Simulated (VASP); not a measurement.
System: Te2Mo, a slab with vacuum.

```
Mo Te
1.0
     3.54220    0.00000    0.00000
    -1.77110    3.06763    0.00000
     0.00000    0.00000   45.53437
Mo Te
2 4
Direct
  0.33333 0.66667 0.22917
  0.66667 0.33333 0.38577
  0.66667 0.33333 0.26856
  0.66667 0.33333 0.18978
  0.00000 0.00000 0.42513
  0.00000 0.00000 0.34635
```

Base run:

| Property | Result |
| --- | --- |
| Program | VASP 6.6.1 |
| Functional | PBE |
| Potentials or basis | VASP PAW PBE potentials, release 64 (Mo_sv, Te) |
| Cutoff | 400 eV |
| k mesh | 12 × 12 × 1 |
| Occupations | gaussian, width 0.01 eV |
| Spin | no spin polarisation |

Its results: band gap on the k mesh 1.01 eV (least direct gap 1.03 eV); largest force 0.282 eV/Å.

Task: The run is repeated on the same cell with these changes: functional from PBE to r2SCAN; cutoff from 400 eV to 440 eV; further incar settings from ALGO = Normal; EDIFF = 1e-06; NBANDS = 35; NELMDL = -8 to ALGO = Normal; EDIFF = 1e-06; NBANDS = 35. What comes out?

Result: Band gap on the k mesh 1.11 eV; largest force 0.065 eV/Å.

Caveats: spin-orbit coupling is left out, which moves the levels of the heavy elements; the PAW data sets were made with another functional, which shifts forces and pressure a little (at least some runs).

A k mesh can miss the band edges.

Wall-clock times with 6 atoms in the input: PBE single point, 10 min; r2SCAN single point, 43 min. They ran on one MPI rank of virtual AMD Turin. Launch command: `mpirun -np 1 vasp_std > vasp.out`. Each time covers all that its run computed. The hosts were shared with other jobs.
